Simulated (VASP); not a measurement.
# SnO2 in VASP: single point with r2SCAN

Aim: the single point of SnO2 with r2SCAN.

All numbers are computed with VASP 6.6.1; they aren't measurements. Logs are shortened: lines on timing, memory, paths and dates and some standing lists are left out, and cuts for length are marked.

### 1 The cell of the first run

The typed cell holds 6 atoms: a = 4.760 Å, b = 4.760 Å, c = 3.201 Å, α = 90.00°, β = 90.00°, γ = 90.00°.

### 2 Single point, r2SCAN (atom 3 (O) moved by (-0.300, -0.150) A along [1 1 0] and z)

Input file POSCAR:

```
SnO2
1.0
    4.7598181121      0.0000000000      0.0000000000
    0.0000000000      4.7600576133      0.0000000000
    0.0000000000      0.0000000000      3.2007107582
Sn O
2 4
Direct
    0.5000000000      0.5000000000      0.5000000000
    0.0000000000      0.0000000000      0.0000000000
    0.2612951007      0.2613932123     -0.0468645908
    0.8058623571      0.1940417737      0.5000000000
    0.1941376429      0.8059582263      0.5000000000
    0.6941376429      0.6940417737      0.0000000000
```

Input file INCAR.step1:

```
SYSTEM = SnO2
PREC = Accurate
ENCUT = 660
ISMEAR = 0
SIGMA = 0.05
LREAL = .False.
LASPH = .True.
NELM = 120
NBANDS = 35
GGA = PE
ALGO = Normal
EDIFF = 1E-5
LWAVE = .True.
LCHARG = .False.
GGA_COMPAT = .False.
```

Input file INCAR.step2:

```
SYSTEM = SnO2
PREC = Accurate
ENCUT = 660
EDIFF = 1E-6
ISMEAR = 0
SIGMA = 0.05
LREAL = .False.
LASPH = .True.
NELM = 120
ALGO = Normal
ISIF = 2
LWAVE = .False.
LCHARG = .True.
METAGGA = R2SCAN
LMIXTAU = .True.
LELF = .True.
LVHAR = .True.
NBANDS = 35
ISTART = 1
GGA_COMPAT = .False.
```

Input file KPOINTS:

```
regular mesh
0
Gamma
  6 6 8
  0 0 0
```

Potentials or basis: VASP PAW PBE potentials, release 64 (Sn_d, O).

Launch:

```sh
> cat potpaw_PBE.64/Sn_d/POTCAR potpaw_PBE.64/O/POTCAR > POTCAR
> cp INCAR.step1 INCAR
> mpirun -np 1 vasp_std > vasp.out
> cp INCAR.step2 INCAR
> mpirun -np 1 vasp_std > vasp.out
```

OUTCAR:

```text
SYSTEM = SnO2
   PREC = Accurate
   ENCUT = 660
   EDIFF = 1E-6
   ISMEAR = 0
   LREAL = .False.
   LASPH = .True.
   NELM = 120
   ISIF = 2
   METAGGA = R2SCAN
   ISTART = 1

 ion  position               nearest neighbor table
   1  0.500  0.500  0.500-   4 2.06   5 2.06   6 2.07   6 2.07   3 2.16   3 2.38   2 3.73   2 3.73
                             2 3.73   2 3.73   2 3.73   2 3.73   2 3.73   2 3.73
   2  0.000  0.000  0.000-   3 1.77   6 2.06   5 2.07   4 2.07   4 2.07   5 2.07   1 3.73   1 3.73
                             1 3.73   1 3.73   1 3.73   1 3.73   1 3.73   1 3.73
   3  0.261  0.261  0.953-   2 1.77   1 2.16   1 2.38
   4  0.806  0.194  0.500-   1 2.06   2 2.07   2 2.07
   5  0.194  0.806  0.500-   1 2.06   2 2.07   2 2.07
   6  0.694  0.694  0.000-   2 2.06   1 2.07   1 2.07

  LATTYP: Found a simple orthorhombic cell.
 ALAT       =     3.2007107582
 B/A-ratio  =     1.4871128545
 C/A-ratio  =     1.4871876820

  Lattice vectors:

 A1 = (   0.0000000000,   0.0000000000,   3.2007107582)
 A2 = (   4.7598181121,   0.0000000000,   0.0000000000)
 A3 = (   0.0000000000,   4.7600576133,   0.0000000000)

Analysis of symmetry for initial positions (statically):
=====================================================================
 Subroutine PRICEL returns:
 Original cell was already a primitive cell.

 Routine SETGRP: Setting up the symmetry group for a
 simple orthorhombic supercell.

 Subroutine GETGRP returns: Found  1 space group operations
 (whereof  1 operations were pure point group operations)
 out of a pool of  8 trial point group operations.

The static configuration has the point symmetry C_1 .

Analysis of symmetry for dynamics (positions and initial velocities):
=====================================================================
 Subroutine PRICEL returns:
 Original cell was already a primitive cell.

 Routine SETGRP: Setting up the symmetry group for a
 simple orthorhombic supercell.

 Subroutine GETGRP returns: Found  1 space group operations
 (whereof  1 operations were pure point group operations)
 out of a pool of  8 trial point group operations.

The dynamic configuration has the point symmetry C_1 .

 Subroutine INISYM returns: Found  1 space group operations
 (whereof  1 operations are pure point group operations),
 and found     1 'primitive' translations

----------------------------------------------------------------------------------------

                                     Primitive cell

  volume of cell :      72.5185

  direct lattice vectors                    reciprocal lattice vectors
     4.759818112  0.000000000  0.000000000     0.210092062  0.000000000  0.000000000
     0.000000000  4.760057613  0.000000000     0.000000000  0.210081491  0.000000000
     0.000000000  0.000000000  3.200710758     0.000000000  0.000000000  0.312430605

  length of vectors
     4.759818112  4.760057613  3.200710758     0.210092062  0.210081491  0.312430605

  position of ions in fractional coordinates (direct lattice)
     0.500000000  0.500000000  0.500000000
     0.000000000  0.000000000  0.000000000
     0.261295101  0.261393212  0.953135409
     0.805862357  0.194041774  0.500000000
     0.194137643  0.805958226  0.500000000
     0.694137643  0.694041774  0.000000000

  ion indices of the primitive-cell ions
   primitive index   ion index
                 1           1
                 2           2
                 3           3
                 4           4
                 5           5
                 6           6

----------------------------------------------------------------------------------------

 KPOINTS: regular mesh

Automatic generation of k-mesh.
 Grid dimensions read from file:
 generate k-points for:    6    6    8

 Generating k-lattice:

  Cartesian coordinates                     Fractional coordinates (reciprocal lattice)
     0.035015344  0.000000000  0.000000000     0.166666667  0.000000000  0.000000000
     0.000000000  0.035013582  0.000000000     0.000000000  0.166666667  0.000000000
     0.000000000  0.000000000  0.039053826     0.000000000  0.000000000  0.125000000

  Length of vectors
     0.035015344  0.035013582  0.039053826

  Shift w.r.t. Gamma in fractional coordinates (k-lattice)
     0.000000000  0.000000000  0.000000000

 Subroutine IBZKPT returns following result:
 ===========================================

 Found    148 irreducible k-points:

 Following reciprocal coordinates:
            Coordinates               Weight
  0.000000  0.000000  0.000000      1.000000
  0.166667  0.000000  0.000000      2.000000
  0.333333  0.000000  0.000000      2.000000
  0.500000  0.000000  0.000000      1.000000
  0.000000  0.166667  0.000000      2.000000
  0.166667  0.166667  0.000000      2.000000
[... 16 lines left out ...]
 -0.166667  0.000000  0.125000      2.000000
  0.333333  0.000000  0.125000      2.000000
 [... further k-points ...]
   k-points           NKPTS =    148   k-points in BZ     NKDIM =    148   number of bands    NBANDS=     35
   number of dos      NEDOS =    301   number of ions     NIONS =      6
   total plane-waves  NPLWV =  44800
   dimension x,y,z NGX =    40 NGY =   40 NGZ =   28
   dimension x,y,z NGXF=    80 NGYF=   80 NGZF=   56
   ions per type =               2   4
   NGX,Y,Z   is equivalent  to a cutoff of  13.97, 13.97, 14.54 a.u.
   NGXF,Y,Z  is equivalent  to a cutoff of  27.94, 27.94, 29.09 a.u.
 SYSTEM =  SnO2
   PREC   = accura    normal or accurate (medium, high low for compatibility)
   ISTART =      1    job   : 0-new  1-cont  2-samecut
   ICHARG =      0    charge: 1-file 2-atom 10-const
   ISPIN  =      1    spin polarized calculation?
   LNONCOLLINEAR =      F non collinear calculations
   LSORBIT =      F    spin-orbit coupling
   LASPH  =      T    aspherical Exc in radial PAW
   ENCUT  =  660.0 eV  48.51 Ry    6.96 a.u.   9.97  9.97  6.70*2*pi/ulx,y,z
   NELM   =    120;   NELMIN=  2; NELMDL=  0     # of ELM steps
   EDIFF  = 0.1E-05   stopping-criterion for ELM
   LREAL  =      F    real-space projection
   EDIFFG = 0.1E-04   stopping-criterion for IOM
   NSW    =      0    number of steps for IOM
   IBRION =     -1    ionic relax: 0-MD 1-quasi-New 2-CG
   NFREE  =      0    steps in history (QN), initial steepest desc. (CG)
   ISIF   =      2    stress and relaxation
   ISYM   =      2    0-nonsym 1-usesym 2-fastsym
   POTIM  = 0.5000    time-step for ionic-motion
   TEBEG  =    0.0;   TEEND  =   0.0 temperature during run
   PSTRESS=    0.0 pullay stress
   NELECT =      52.0000    total number of electrons
   NUPDOWN=      -1.0000    fix difference up-down
   EMIN   =  10.00;   EMAX   =-10.00  energy-range for DOS
   EFERMI =   0.00;   METHOD = LEGACY
   ISMEAR =     0;   SIGMA  =   0.05  broadening in eV -4-tet -1-fermi 0-gaus
   EFERMI_NEDOS =   21; number of points for ismear=-14 and -15
   IALGO  =     38    algorithm
   IMIX   =      4    mixing-type and parameters
     AMIX     =   0.40;   BMIX     =  1.00
     AMIX_MAG =   1.60;   BMIX_MAG =  1.00
  volume/ion in A,a.u.               =      12.09        81.56
  Fermi-wavevector in a.u.,A,eV,Ry     =   1.465299  2.769014 29.213088  2.147101
  Thomas-Fermi vector in A             =   2.581173
   LORBIT       =      0    0 simple, 1 ext, 2 COOP (PROOUT), +10 PAW based schemes
   METAGGA = R2SCAN    functional components
   LHFCALC =     F    Hartree Fock is set to
   AEXX    =    0.0000 exact exchange contribution
   IVDW    =     0    specifies the selected vdW correction
   LEPSILON=     F    determine dielectric tensor
   LRPA    =     F    only Hartree local field effects (RPA)
 non-spin polarized calculation
 Gauss-broadening in eV      SIGMA  =   0.05
  energy-cutoff  :      660.00
  volume of cell :       72.52
 maximum number of plane-waves:      2828
   NGX = 19   NGY = 19   NGZ = 13

 number of electron      52.0000012 magnetization

 Free energy of the ion-electron system (eV)
  ---------------------------------------------------
  ext. energy  EPLUGINS =         0.00000000
  ---------------------------------------------------
  free energy    TOTEN  =       -83.27821339 eV

  energy without entropy =      -83.27821339  energy(sigma->0) =      -83.27821339

 E-fermi :   5.8377     XC(G=0): -11.9641

 val. band max:        5.6134075146   @ k =   0.0000   0.0000   0.0000
 cond. band min:       7.0580875182   @ k =   0.0000   0.0000   0.0000
 fundamental gap:      1.4446800036
 Fermi energy:         5.8376601178

 k-point     1 :       0.0000    0.0000    0.0000
  band No.  band energies     occupation
      1     -16.4315      2.00000
      2     -15.5706      2.00000
      3     -15.3576      2.00000
      4     -15.2981      2.00000
      5     -15.1388      2.00000
      6     -15.0998      2.00000
[... 27 lines left out ...]
     34      18.4365      0.00000
     35      19.1712      0.00000

 k-point     2 :       0.1667    0.0000    0.0000
  band No.  band energies     occupation
      1     -16.3884      2.00000
      2     -15.6314      2.00000
      3     -15.3542      2.00000
      4     -15.3105      2.00000
      5     -15.1377      2.00000
      6     -15.0986      2.00000
[... 27 lines left out ...]
     34      18.5503      0.00000
     35      19.1288      0.00000

 k-point     3 :       0.3333    0.0000    0.0000
  band No.  band energies     occupation
      1     -16.2666      2.00000
      2     -15.8017      2.00000
      3     -15.3494      2.00000
      4     -15.3282      2.00000
      5     -15.1353      2.00000
      6     -15.0961      2.00000
[... 27 lines left out ...]
     34      18.7611      0.00000
     35      19.0967      0.00000

 k-point     4 :       0.5000    0.0000    0.0000
  band No.  band energies     occupation
      1     -16.1422      2.00000
      2     -15.9542      2.00000
      3     -15.3482      2.00000
      4     -15.3337      2.00000
      5     -15.1342      2.00000
      6     -15.0948      2.00000
[... 27 lines left out ...]
     34      18.9648      0.00000
     35      18.9920      0.00000

 k-point     5 :       0.0000    0.1667    0.0000
  band No.  band energies     occupation
      1     -16.3884      2.00000
      2     -15.6314      2.00000
      3     -15.3542      2.00000
      4     -15.3105      2.00000
      5     -15.1377      2.00000
      6     -15.0986      2.00000
[... 638 lines left out ...]
 k-point    22 :       0.1667    0.0000    0.1250
  band No.  band energies     occupation
      1     -16.3546      2.00000
      2     -15.6776      2.00000
      3     -15.3947      2.00000
      4     -15.2967      2.00000
      5     -15.1437      2.00000
      6     -15.1031      2.00000
[... 27 lines left out ...]
     34      18.5472      0.00000
     35      19.1290      0.00000

 k-point    23 :      -0.1667    0.0000    0.1250
  band No.  band energies     occupation
      1     -16.3308      2.00000
      2     -15.6851      2.00000
      3     -15.4071      2.00000
      4     -15.3176      2.00000
      5     -15.1436      2.00000
      6     -15.1032      2.00000
[... 27 lines left out ...]
     34      18.6041      0.00000
     35      19.1029      0.00000

 k-point    24 :       0.3333    0.0000    0.1250
  band No.  band energies     occupation
      1     -16.2643      2.00000
      2     -15.8106      2.00000
      3     -15.3987      2.00000
      4     -15.3078      2.00000
      5     -15.1418      2.00000
      6     -15.1006      2.00000
[... 27 lines left out ...]
     34      18.6420      0.00000
     35      19.1568      0.00000

 [... further k-points ...]

------------------------ aborting loop because EDIFF is reached ----------------------------------------

  FORCE on cell =-STRESS in cart. coord.  units (eV):
  Direction    XX          YY          ZZ          XY          YZ          ZX
  --------------------------------------------------------------------------------------
  -------------------------------------------------------------------------------------
  Total        4.2073613      4.2130477      1.4984713      4.9457369     -0.3269674     -0.3271891
  in kB       92.9547095     93.0803393     33.1062518    109.2679001     -7.2238052     -7.2287034
  external PRESSURE =      73.0471002 kB  Pullay stress =       0.0000000 kB

 VOLUME and BASIS-vectors are now :
 -----------------------------------------------------------------------------
  energy-cutoff  :      660.00
  volume of cell :       72.52
      direct lattice vectors                 reciprocal lattice vectors
     4.759818112  0.000000000  0.000000000     0.210092062  0.000000000  0.000000000
     0.000000000  4.760057613  0.000000000     0.000000000  0.210081491  0.000000000
     0.000000000  0.000000000  3.200710758     0.000000000  0.000000000  0.312430605

 POSITION                                       TOTAL-FORCE (eV/Angst)
 -----------------------------------------------------------------------------------
      2.37991      2.38003      1.60036        -0.998277     -0.998223     -0.141218
      0.00000      0.00000      0.00000        -4.396561     -4.398008      0.568848
      1.24372      1.24425      3.05071         7.116019      7.117554      0.247654
      3.83576      0.92365      1.60036        -1.247470      0.270963     -0.331881
      0.92406      3.83641      1.60036         0.270986     -1.248107     -0.331830
      3.30397      3.30368      0.00000        -0.744696     -0.744179     -0.011573
 -----------------------------------------------------------------------------------
    total drift:                                0.000935      0.000921      0.000206

  FREE ENERGIE OF THE ION-ELECTRON SYSTEM (eV)
  ---------------------------------------------------
  free  energy   TOTEN  =       -83.2782133870 eV

  energy  without entropy=      -83.2782133870  energy(sigma->0) =      -83.27821339
```

Run time: 41 min. Hardware: 1 thread of Intel Xeon 8259CL, shared host; peak memory 0.51 GiB.

Results:

* Free energy: -83.2782 eV
* Pressure: 7.3 GPa
* Largest force: 10.068 eV/Å
* Band gap on the k mesh: 1.44 eV

Forces in eV/Å, atoms in the order of the input:
```
Sn  -0.998 -0.998 -0.141
Sn  -4.397 -4.398  0.569
O    7.116  7.118  0.248
O   -1.247  0.271 -0.332
O    0.271 -1.248 -0.332
O   -0.745 -0.744 -0.012
```

Levels at points of the mesh, in eV from the valence-band top:
| k point | band 24 | band 25 | band 26 | band 27 | band 28 | band 29 |
| --- | --- | --- | --- | --- | --- | --- |
| (0.00, 0.00, 0.00) | -0.86 | -0.75 | 0.00 | 1.44 | 6.86 | 6.88 |
| (0.50, 0.00, 0.00) | -1.11 | -0.79 | -0.39 | 4.29 | 5.41 | 7.78 |
| (0.00, 0.50, 0.00) | -1.11 | -0.79 | -0.39 | 4.29 | 5.41 | 7.78 |
| (0.50, 0.50, 0.00) | -1.27 | -1.14 | -0.75 | 4.74 | 6.35 | 8.04 |
| (0.00, 0.00, 0.50) | -1.70 | -1.18 | -1.17 | 5.42 | 7.31 | 9.34 |
| (0.50, 0.00, 0.50) | -1.01 | -0.76 | -0.62 | 5.66 | 7.37 | 8.38 |
| (0.00, 0.50, 0.50) | -1.01 | -0.76 | -0.62 | 5.66 | 7.37 | 8.38 |
| (0.50, 0.50, 0.50) | -0.89 | -0.71 | -0.68 | 4.06 | 5.33 | 9.59 |

Caveat: the cell differs from its parent crystal (atom 3 (O) moved by (-0.300, -0.150) A along [1 1 0] and z); the stress differs along the axes, from 3 to 9 GPa; the PAW data sets were made with another functional, which shifts forces and pressure a little; spin-orbit coupling is left out, which moves the levels of the heavy elements.
